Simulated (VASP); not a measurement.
Input of a VASP 6.6.1 run:

POSCAR

```
AgI
1.0
    4.5279653685      0.0000000000      0.0000000000
   -2.2639826842      3.9213330366      0.0000000000
    0.0000000000      0.0000000000      7.4183659196
I Ag
2 2
Direct
    0.3333333333      0.6666666667      0.5000000000
    0.6666666667      0.3333333333      0.0000000000
    0.3333333333      0.6666666667      0.1300000000
    0.6666666667      0.3333333333      0.6300000000
```

INCAR.step1

```
PREC = Accurate ; ENCUT = 550
ISMEAR = -1 ; SIGMA = 0.05
LREAL = False ; LASPH = True
NELM = 120 ; NBANDS = 26
GGA = PE ; ALGO = Normal
EDIFF = 1E-5 ; LWAVE = True
LCHARG = False ; GGA_COMPAT = False
```

File INCAR.step2:

```
PREC = Accurate ; ENCUT = 550
EDIFF = 1E-6 ; ISMEAR = -1
SIGMA = 0.05 ; LREAL = False
LASPH = True ; NELM = 120
ALGO = Normal ; ISIF = 2
LWAVE = False ; LCHARG = False
METAGGA = R2SCAN ; LMIXTAU = True
NBANDS = 26 ; ISTART = 1
GGA_COMPAT = False
```

Contents of KPOINTS:

```
Automatic mesh
0
Gamma
  7 7 4
```

Potentials or basis: VASP PAW PBE potentials, release 64 (I, Ag).

Command:

```bash
$ cat potpaw_PBE.64/I/POTCAR potpaw_PBE.64/Ag/POTCAR > POTCAR
$ cp INCAR.step1 INCAR
$ mpirun -np 1 vasp_std > vasp.out
$ cp INCAR.step2 INCAR
$ mpirun -np 1 vasp_std > vasp.out
```

What does it give for the pressure?

2.6 GPa.

Estimate the band gap on the k mesh.

1.85 eV.

Predict the largest force.

0.092 eV/Å.

Forces on the atoms (eV/Å):
```
I    0.000  0.000  0.092
I    0.000  0.000  0.092
Ag   0.000  0.000 -0.092
Ag   0.000  0.000 -0.092
```

Caveat: the PAW data sets were made with another functional, which shifts forces and pressure a little; spin-orbit coupling is left out, which moves the levels of the heavy elements. r2SCAN opens gaps a little over a GGA but as a rule still falls short of measured ones.

Run time: a run of the r2SCAN single point behind this (4 atoms in its input) needed 3.6 min of wall time on one MPI rank of Intel Xeon Platinum 8375C (Ice Lake). The host was shared with other jobs.
